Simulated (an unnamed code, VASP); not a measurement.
**Two plane-wave programs on P**

```
P
1.0
     3.31043    0.00000    0.00000
     0.00000    4.55777    0.00000
     0.00000    0.00000   28.40870
P
12
Direct
  0.50000 0.91372 0.26400
  0.00000 0.58628 0.26400
  0.50000 0.08628 0.33874
  0.00000 0.41372 0.33874
  0.00000 0.91372 0.46263
  0.50000 0.58628 0.46263
  0.00000 0.08628 0.53737
  0.50000 0.41372 0.53737
  0.50000 0.91372 0.66126
  0.00000 0.58628 0.66126
  0.50000 0.08628 0.73600
  0.00000 0.41372 0.73600
```

Alike in both runs: task single point; functional PBE; k mesh 10 × 8 × 1; occupations gaussian, width 0.05 eV; no spin polarisation.

|  | VASP | unnamed code |
| --- | --- | --- |
| version | VASP 6.6.1 | unnamed code |
| potentials or method | VASP PAW PBE potentials, release 64 (P) | scalar-relativistic, plane waves, PAW |
| plane-wave cutoff (eV) | 520 | 420 |
| valence electrons in the cell | 60 | 60 |

```tsv
	VASP	unnamed code	unnamed code less VASP
gap on the k mesh at the Fermi level (eV)	0.40	0.38	-0.017
least direct gap on the mesh (eV)	0.40	0.38	-0.017
rms of the force components (eV/Å)	0.043	0.016	-0.0266
```

Atom by atom the forces differ by 0.029 eV/Å (rms over components). The unnamed code's warnings: slab cell height set.

Cost of the runs:

- unnamed code: 203 s of wall time on 1 thread of an Intel Xeon at 2.5 GHz (Skylake/Cascade Lake), started by `dft run input.yaml --threads 1 --pin off --max-ram 2560MiB --backend cpu --events-out ev --progress --plain --runs-dir out`.

Each run was timed once on a host shared with other jobs, which can slow it. A time includes anything else that the run computed. The unnamed code was a development build. These times show the scale of the cost.
